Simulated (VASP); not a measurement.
Here is a VASP 6.6.1 calculation.

Contents of INCAR:

```
SYSTEM = V2Cr
  PREC = Accurate
  ENCUT = 400
  EDIFF = 1E-6
  ISMEAR = -1
  SIGMA = 0.05
  LREAL = .False.
  LASPH = .True.
  NELM = 120
  ALGO = Normal
  ISIF = 2
  LWAVE = .False.
  LCHARG = .False.
  LDIPOL = .True.
  IDIPOL = 3
  DIPOL = 0.5 0.5 0.500
  GGA = PE
  NBANDS = 26
  GGA_COMPAT = .False.
  NELMDL = -8
```

KPOINTS

```
regular mesh
0
Gamma
  11 11 1
  0 0 0
```

File POSCAR:

```
V2Cr
1.0
    2.9970992482      0.0000000000      0.0000000000
    0.0000000000      2.9970992482      0.0000000000
    0.0000000000      0.0000000000     18.9971000000
V Cr
2 1
Direct
    0.0000000000      0.0000000000      0.4310457859
    0.0000000000      0.0000000000      0.5689542165
    0.5000000000      0.5000000000      0.4999999976
```

Potentials or basis: VASP PAW PBE potentials, release 64 (V_sv, Cr_pv).

Run with:

```console
$ cat potpaw_PBE.64/V_sv/POTCAR potpaw_PBE.64/Cr_pv/POTCAR > POTCAR
$ mpirun -np 1 vasp_std > vasp.out
```

Q: Predict the band gap on the k mesh.

A: Zero (bands 19 and 20 overlap by 0.98 eV).

Q: Predict the largest force.

A: 0.657 eV/Å.

Forces on the atoms (eV/Å):
```
V    0.000  0.000  0.657
V    0.000  0.000 -0.657
Cr   0.000  0.000  0.000
```

Caveat: the run has no spin polarisation. Spin polarisation is off, so any magnetic state and its effect on volume and gap are missing.

Timing: the PBE single point behind this (3 atoms in its input) took 1.8 min (wall time) on one MPI rank of Intel Xeon (Emerald Rapids). The host was shared with other jobs.
